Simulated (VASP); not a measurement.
# WSe2 in VASP: single point with PBEsol+D4

Aim: the single point of WSe2 with PBEsol+D4.

All numbers are computed with VASP 6.6.1; they aren't measurements. Logs are shortened: lines on timing, memory, paths and dates and some standing lists are left out, and cuts for length are marked.

**1. The cell of the first run**

The cell holds a slab with vacuum, 3 atoms: a = 3.250 Å, b = 3.250 Å, c = 25.351 Å, α = 90.00°, β = 90.00°, γ = 120.00°.

**2. Single point, PBEsol+D4**

The input, INCAR:

```
ALGO = Normal
DIPOL = 0.5 0.5 0.645
EDIFF = 1E-6
ENCUT = 400
GGA = PS
GGA_COMPAT = False
IDIPOL = 3
ISIF = 2
ISMEAR = 0
IVDW = 13
LASPH = True
LCHARG = False
LDIPOL = True
LREAL = False
LWAVE = False
NBANDS = 20
NELM = 120
NELMDL = -8
PREC = Accurate
SIGMA = 0.04
```

The input, KPOINTS:

```
k-points
0
Gamma
  12 12 1
```

The input, POSCAR:

```
WSe2
1.0
    3.2499138488      0.0000000000      0.0000000000
   -1.6249569244      2.8145079532      0.0000000000
    0.0000000000      0.0000000000     25.3512758847
Se W
2 1
Direct
    0.3333333333      0.6666666667      0.5776927381
    0.3333333333      0.6666666667      0.7111176767
    0.6666666667      0.3333333333      0.6449654616
```

Potentials or basis: VASP PAW PBE potentials, release 64 (Se, W_sv).

Run with:

```bash
$ cat potpaw_PBE.64/Se/POTCAR potpaw_PBE.64/W_sv/POTCAR > POTCAR
$ mpirun -np 1 vasp_std > vasp.out
```

OUTCAR:

```text
EDIFF = 1E-6
   ENCUT = 400
   GGA = PS
   ISIF = 2
   ISMEAR = 0
   IVDW = 13
   LASPH = True
   LREAL = False
   NELM = 120
   NELMDL = -8
   PREC = Accurate

 ion  position               nearest neighbor table
   1  0.333  0.667  0.578-   3 2.54   3 2.54   3 2.54
   2  0.333  0.667  0.711-   3 2.52   3 2.52   3 2.52
   3  0.667  0.333  0.645-   2 2.52   2 2.52   2 2.52   1 2.54   1 2.54   1 2.54

  LATTYP: Found a hexagonal cell.
 ALAT       =     3.2499138488
 C/A-ratio  =     7.8005993587

  Lattice vectors:

 A1 = (   3.2499138488,   0.0000000000,   0.0000000000)
 A2 = (  -1.6249569244,   2.8145079532,   0.0000000000)
 A3 = (   0.0000000000,   0.0000000000,  25.3512758847)

Analysis of symmetry for initial positions (statically):
=====================================================================
 Subroutine PRICEL returns:
 Original cell was already a primitive cell.

 Routine SETGRP: Setting up the symmetry group for a
 hexagonal supercell.

 Subroutine GETGRP returns: Found  6 space group operations
 (whereof  6 operations were pure point group operations)
 out of a pool of 24 trial point group operations.

The static configuration has the point symmetry C_3v.

Analysis of symmetry for dynamics (positions and initial velocities):
=====================================================================
 Subroutine PRICEL returns:
 Original cell was already a primitive cell.

 Routine SETGRP: Setting up the symmetry group for a
 hexagonal supercell.

 Subroutine GETGRP returns: Found  6 space group operations
 (whereof  6 operations were pure point group operations)
 out of a pool of 24 trial point group operations.

The dynamic configuration has the point symmetry C_3v.

 Subroutine INISYM returns: Found  6 space group operations
 (whereof  6 operations are pure point group operations),
 and found     1 'primitive' translations

----------------------------------------------------------------------------------------

                                     Primitive cell

  volume of cell :     231.8858

  direct lattice vectors                    reciprocal lattice vectors
     3.249913849  0.000000000  0.000000000     0.307700464  0.177650946  0.000000000
    -1.624956924  2.814507953  0.000000000     0.000000000  0.355301892  0.000000000
     0.000000000  0.000000000 25.351275885     0.000000000  0.000000000  0.039445746

  length of vectors
     3.249913849  3.249913849 25.351275885     0.355301892  0.355301892  0.039445746

  position of ions in fractional coordinates (direct lattice)
     0.333333333  0.666666667  0.577692738
     0.333333333  0.666666667  0.711117677
     0.666666667  0.333333333  0.644965462

  ion indices of the primitive-cell ions
   primitive index   ion index
                 1           1
                 2           2
                 3           3

----------------------------------------------------------------------------------------

 KPOINTS: k-points

Automatic generation of k-mesh.
 Grid dimensions read from file:
 generate k-points for:   12   12    1

 Generating k-lattice:

  Cartesian coordinates                     Fractional coordinates (reciprocal lattice)
     0.025641705  0.014804245  0.000000000     0.083333333  0.000000000  0.000000000
     0.000000000  0.029608491  0.000000000     0.000000000  0.083333333  0.000000000
     0.000000000  0.000000000  0.039445746     0.000000000  0.000000000  1.000000000

  Length of vectors
     0.029608491  0.029608491  0.039445746

  Shift w.r.t. Gamma in fractional coordinates (k-lattice)
     0.000000000  0.000000000  0.000000000

 Subroutine IBZKPT returns following result:
 ===========================================

 Found     19 irreducible k-points:

 Following reciprocal coordinates:
            Coordinates               Weight
  0.000000  0.000000  0.000000      1.000000
  0.083333  0.000000  0.000000      6.000000
  0.166667  0.000000  0.000000      6.000000
  0.250000  0.000000  0.000000      6.000000
  0.333333  0.000000  0.000000      6.000000
  0.416667  0.000000  0.000000      6.000000
[... 11 lines left out ...]
  0.333333  0.250000  0.000000     12.000000
  0.333333  0.333333  0.000000      2.000000
   k-points           NKPTS =     19   k-points in BZ     NKDIM =     19   number of bands    NBANDS=     20
   number of dos      NEDOS =    301   number of ions     NIONS =      3
   total plane-waves  NPLWV =  96768
   dimension x,y,z NGX =    24 NGY =   24 NGZ =  168
   dimension x,y,z NGXF=    48 NGYF=   48 NGZF=  336
   ions per type =               2   1
   NGX,Y,Z   is equivalent  to a cutoff of  12.28, 12.28, 11.02 a.u.
   NGXF,Y,Z  is equivalent  to a cutoff of  24.55, 24.55, 22.03 a.u.
 SYSTEM =  unknown system
   PREC   = accura    normal or accurate (medium, high low for compatibility)
   ISTART =      0    job   : 0-new  1-cont  2-samecut
   ICHARG =      2    charge: 1-file 2-atom 10-const
   ISPIN  =      1    spin polarized calculation?
   LNONCOLLINEAR =      F non collinear calculations
   LSORBIT =      F    spin-orbit coupling
   LASPH  =      T    aspherical Exc in radial PAW
   ENCUT  =  400.0 eV  29.40 Ry    5.42 a.u.   5.30  5.30 41.34*2*pi/ulx,y,z
   NELM   =    120;   NELMIN=  2; NELMDL= -8     # of ELM steps
   EDIFF  = 0.1E-05   stopping-criterion for ELM
   LREAL  =      F    real-space projection
   EDIFFG = 0.1E-04   stopping-criterion for IOM
   NSW    =      0    number of steps for IOM
   IBRION =     -1    ionic relax: 0-MD 1-quasi-New 2-CG
   NFREE  =      0    steps in history (QN), initial steepest desc. (CG)
   ISIF   =      2    stress and relaxation
   ISYM   =      2    0-nonsym 1-usesym 2-fastsym
   POTIM  = 0.5000    time-step for ionic-motion
   TEBEG  =    0.0;   TEEND  =   0.0 temperature during run
   PSTRESS=    0.0 pullay stress
   NELECT =      26.0000    total number of electrons
   NUPDOWN=      -1.0000    fix difference up-down
   EMIN   =  10.00;   EMAX   =-10.00  energy-range for DOS
   EFERMI =   0.00;   METHOD = LEGACY
   ISMEAR =     0;   SIGMA  =   0.04  broadening in eV -4-tet -1-fermi 0-gaus
   EFERMI_NEDOS =   21; number of points for ismear=-14 and -15
   IALGO  =     38    algorithm
   IMIX   =      4    mixing-type and parameters
     AMIX     =   0.40;   BMIX     =  1.00
     AMIX_MAG =   1.60;   BMIX_MAG =  1.00
  volume/ion in A,a.u.               =      77.30       521.61
  Fermi-wavevector in a.u.,A,eV,Ry     =   0.789420  1.491787  8.478923  0.623183
  Thomas-Fermi vector in A             =   1.894558
   LORBIT       =      0    0 simple, 1 ext, 2 COOP (PROOUT), +10 PAW based schemes
   GGA     = PS    functional components
   LHFCALC =     F    Hartree Fock is set to
   AEXX    =    0.0000 exact exchange contribution
   IVDW    =    13    specifies the selected vdW correction
   LEPSILON=     F    determine dielectric tensor
   LRPA    =     F    only Hartree local field effects (RPA)
 non-spin polarized calculation
 Gauss-broadening in eV      SIGMA  =   0.04
  energy-cutoff  :      400.00
  volume of cell :      231.89
 maximum number of plane-waves:      4249
 NGX is ok and might be reduce to    24
   NGX = 11   NGY = 11   NGZ = 83

 dipolmoment           0.000000      0.000000     -0.000028 electrons x Angstroem

 number of electron      25.9999999 magnetization

 dipolmoment           0.000000      0.000000      0.001240 electrons x Angstroem

 Free energy of the ion-electron system (eV)
  ---------------------------------------------------
  ext. energy  EPLUGINS =         0.00000000
  ---------------------------------------------------
  free energy    TOTEN  =       -23.22600509 eV

  energy without entropy =      -23.22600509  energy(sigma->0) =      -23.22600509

 E-fermi :  -2.0642     XC(G=0):  -3.2302

 val. band max:       -2.2328516231   @ k =   0.3333   0.3333   0.0000
 cond. band min:      -0.6198738636   @ k =   0.1667   0.1667   0.0000
 fundamental gap:      1.6129777595
 Fermi energy:        -2.0641848340

 k-point     1 :       0.0000    0.0000    0.0000
  band No.  band energies     occupation
      1     -76.1726      2.00000
      2     -40.4483      2.00000
      3     -40.2730      2.00000
      4     -40.2730      2.00000
      5     -17.1654      2.00000
      6     -15.9075      2.00000
[... 12 lines left out ...]
     19       2.5648      0.00000
     20       2.9273      0.00000

 k-point     2 :       0.0833    0.0000    0.0000
  band No.  band energies     occupation
      1     -76.1718      2.00000
      2     -40.4449      2.00000
      3     -40.2911      2.00000
      4     -40.2772      2.00000
      5     -17.0549      2.00000
      6     -15.8501      2.00000
[... 12 lines left out ...]
     19       2.7082      0.00000
     20       3.1183      0.00000

 k-point     3 :       0.1667    0.0000    0.0000
  band No.  band energies     occupation
      1     -76.1695      2.00000
      2     -40.4354      2.00000
      3     -40.3403      2.00000
      4     -40.2887      2.00000
      5     -16.7373      2.00000
      6     -15.6855      2.00000
[... 12 lines left out ...]
     19       3.1115      0.00000
     20       3.5413      0.00000

 k-point     4 :       0.2500    0.0000    0.0000
  band No.  band energies     occupation
      1     -76.1664      2.00000
      2     -40.4226      2.00000
      3     -40.4067      2.00000
      4     -40.3044      2.00000
      5     -16.2572      2.00000
      6     -15.4390      2.00000
[... 12 lines left out ...]
     19       3.7354      0.00000
     20       4.1591      0.00000

 k-point     5 :       0.3333    0.0000    0.0000
  band No.  band energies     occupation
      1     -76.1633      2.00000
      2     -40.4724      2.00000
      3     -40.4096      2.00000
      4     -40.3201      2.00000
      5     -15.7003      2.00000
      6     -15.1601      2.00000
[... 12 lines left out ...]
     19       4.4413      0.00000
     20       4.4576      0.00000

 k-point     6 :       0.4167    0.0000    0.0000
  band No.  band energies     occupation
      1     -76.1610      2.00000
      2     -40.5200      2.00000
      3     -40.4001      2.00000
      4     -40.3315      2.00000
      5     -15.2168      2.00000
      6     -14.9277      2.00000
[... 12 lines left out ...]
     19       4.6526      0.00000
     20       4.7421      0.00000

 k-point     7 :       0.5000    0.0000    0.0000
  band No.  band energies     occupation
      1     -76.1602      2.00000
      2     -40.5373      2.00000
      3     -40.3967      2.00000
      4     -40.3357      2.00000
      5     -15.0167      2.00000
      6     -14.8338      2.00000
[... 12 lines left out ...]
     19       4.8181      0.00000
     20       4.8751      0.00000
[... 162 lines left out ...]
 k-point    15 :       0.3333    0.1667    0.0000
  band No.  band energies     occupation
      1     -76.1602      2.00000
      2     -40.5043      2.00000
      3     -40.3967      2.00000
      4     -40.3698      2.00000
      5     -15.0508      2.00000
      6     -14.8299      2.00000
[... 12 lines left out ...]
     19       5.3536      0.00000
     20       5.6230      0.00000

 k-point    16 :       0.4167    0.1667    0.0000
  band No.  band energies     occupation
      1     -76.1595      2.00000
      2     -40.5157      2.00000
      3     -40.3937      2.00000
      4     -40.3770      2.00000
      5     -14.8761      2.00000
      6     -14.7424      2.00000
[... 12 lines left out ...]
     19       5.7681      0.00000
     20       6.1048      0.00000

 k-point    17 :       0.2500    0.2500    0.0000
  band No.  band energies     occupation
      1     -76.1602      2.00000
      2     -40.4886      2.00000
      3     -40.3967      2.00000
      4     -40.3858      2.00000
      5     -15.0619      2.00000
      6     -14.8286      2.00000
[... 12 lines left out ...]
     19       5.2251      0.00000
     20       5.6386      0.00000

 k-point    18 :       0.3333    0.2500    0.0000
  band No.  band energies     occupation
      1     -76.1591      2.00000
      2     -40.4917      2.00000
      3     -40.4124      2.00000
      4     -40.3920      2.00000
      5     -14.7952      2.00000
      6     -14.6865      2.00000
[... 12 lines left out ...]
     19       4.9425      0.00000
     20       6.2184      0.00000

 k-point    19 :       0.3333    0.3333    0.0000
  band No.  band energies     occupation
      1     -76.1586      2.00000
      2     -40.4706      2.00000
      3     -40.4446      2.00000
      4     -40.3902      2.00000
      5     -14.7030      2.00000
      6     -14.6267      2.00000
[... 12 lines left out ...]
     19       4.3532      0.00000
     20       6.4532      0.00000

------------------------ aborting loop because EDIFF is reached ----------------------------------------

 vacuum level on the upper side and lower side of the slab       (xc-potential included)         0.003        -0.021

  DFT-D4 for vdW energy calculation

  Edisp (eV):   -0.58221

  FORCE on cell =-STRESS in cart. coord.  units (eV):
  Direction    XX          YY          ZZ          XY          YZ          ZX
  --------------------------------------------------------------------------------------
  -------------------------------------------------------------------------------------
  Total      -0.16334    -0.16334    -0.61022     0.00000    -0.00000     0.00000
  in kB      -1.12858    -1.12858    -4.21620     0.00000    -0.00000     0.00000
  external pressure =       -2.16 kB  Pullay stress =        0.00 kB

 VOLUME and BASIS-vectors are now :
 -----------------------------------------------------------------------------
  energy-cutoff  :      400.00
  volume of cell :      231.89
      direct lattice vectors                 reciprocal lattice vectors
     3.249913849  0.000000000  0.000000000     0.307700464  0.177650946  0.000000000
    -1.624956924  2.814507953  0.000000000     0.000000000  0.355301892  0.000000000
     0.000000000  0.000000000 25.351275885     0.000000000  0.000000000  0.039445746

 POSITION                                       TOTAL-FORCE (eV/Angst)
 -----------------------------------------------------------------------------------
     -0.00000      1.87634     14.64525        -0.000000      0.000000      0.382191
     -0.00000      1.87634     18.02774         0.000000     -0.000000      0.037446
      1.62496      0.93817     16.35070        -0.000000      0.000000     -0.419637
 -----------------------------------------------------------------------------------
    total drift:                               -0.000000      0.000000     -0.000396

  FREE ENERGIE OF THE ION-ELECTRON SYSTEM (eV)
  ---------------------------------------------------
  free  energy   TOTEN  =       -23.8082180896 eV

  energy  without entropy=      -23.8082180896  energy(sigma->0) =      -23.80821809

 vacuum level on the upper side and lower side of the slab         2.871         2.847
```

Run time: 1.9 min. Hardware: 1 thread of Intel Xeon (Emerald Rapids), shared host; peak memory 0.32 GiB.

What came out:

* Free energy: -23.8082 eV
* Largest force: 0.420 eV/Å
* Band gap on the k mesh: 1.61 eV (least direct gap 1.80 eV)
* Dispersion energy per atom: -0.194 eV

Forces on the atoms (eV/Å):
```
Se   0.000  0.000  0.382
Se   0.000  0.000  0.037
W    0.000  0.000 -0.420
```

Levels at points of the mesh, in eV from the valence-band top:
| k point | band 11 | band 12 | band 13 | band 14 | band 15 | band 16 |
| --- | --- | --- | --- | --- | --- | --- |
| (0.00, 0.00, 0.00) | -1.08 | -1.08 | -0.53 | 3.10 | 3.10 | 3.28 |
| (0.50, 0.00, 0.00) | -2.27 | -1.05 | -0.76 | 2.62 | 2.87 | 3.73 |

Caveat: the PAW data sets were made with another functional, which shifts forces and pressure a little; spin-orbit coupling is left out, which moves the levels of the heavy elements.
